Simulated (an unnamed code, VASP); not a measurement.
## GaN in VASP and in the unnamed code

INCAR

```
SYSTEM = GaN
PREC = Accurate
ENCUT = 520
EDIFF = 1E-7
ISMEAR = 0
SIGMA = 0.1
LREAL = .FALSE.
LASPH = .TRUE.
NELM = 80
ALGO = Normal
ISIF = 2
LWAVE = .FALSE.
LCHARG = .FALSE.
NBANDS = 16
```

The input KPOINTS:

```
Automatic mesh
0
G
  8 8 8
  0 0 0
```

POSCAR

```
GaN
1.0
    0.0000000000      2.2535006100      2.2535006100
    2.2535006100      0.0000000000      2.2535006100
    2.2535006100      2.2535006100      0.0000000000
Ga N
1 1
Direct
    0.0000000000      0.0000000000      0.0000000000
    0.2500000000      0.2500000000      0.2500000000
```

Input for the unnamed code:

```yaml
crystal:
  lattice:
    - [0.0, 2.25350061, 2.25350061]
    - [2.25350061, 0.0, 2.25350061]
    - [2.25350061, 2.25350061, 0.0]
  atoms:
    - { symbol: Ga, position: [0.0, 0.0, 0.0] }
    - { symbol: "N", position: [0.25, 0.25, 0.25] }
basis:
  ecutwfc: 420
kpoints:
  mp_grid: { grid: [8, 8, 8] }
hamiltonian:
  xc: lda
  pseudopotentials: { kind: paw, paw: { folder: soft_1 } }
scf:
  occupations: { method: gaussian, width: 0.1 }
output:
  forces: true
  stress: true
  eigenvalues: true
```

Alike in both runs: task single point; functional LDA; k mesh 8 × 8 × 8; occupations gaussian, width 0.1 eV; no spin polarisation.

```csv
,VASP,unnamed code
version,VASP 6.6.1,unnamed code
potentials or method,"VASP PAW LDA potentials, release 64 (Ga_d, N), cutoff 520 eV","scalar-relativistic, plane waves, PAW"
valence electrons in the cell,18,18
```

```csv
,VASP,unnamed code,unnamed code less VASP
gap on the k mesh at the Fermi level (eV),1.75,1.74,-0.012
least direct gap on the mesh (eV),1.75,1.74,-0.012
pressure (GPa),-5.5,-6.5,-0.97
```

LDA's correlation is that of Perdew and Zunger in VASP and of Perdew and Wang (1992) in the unnamed code.

Run times:

|  | VASP | unnamed code |
| --- | --- | --- |
| wall time | not given | 0.52 s |
| run on | 1 core | 2 threads |
| processor | Intel Xeon 8259CL | Intel Xeon 6975P-C (Granite Rapids) |
| launch command | `mpirun -np 1 vasp_std > vasp.out` | `dft run input.yaml --threads 2 --pin off --max-ram 6144MiB --backend cpu --events-out ev --progress --plain --runs-dir out` |

Each time is that of a single run on a shared host, so it is rough. A time includes anything else that the run computed. The unnamed code was a development build.
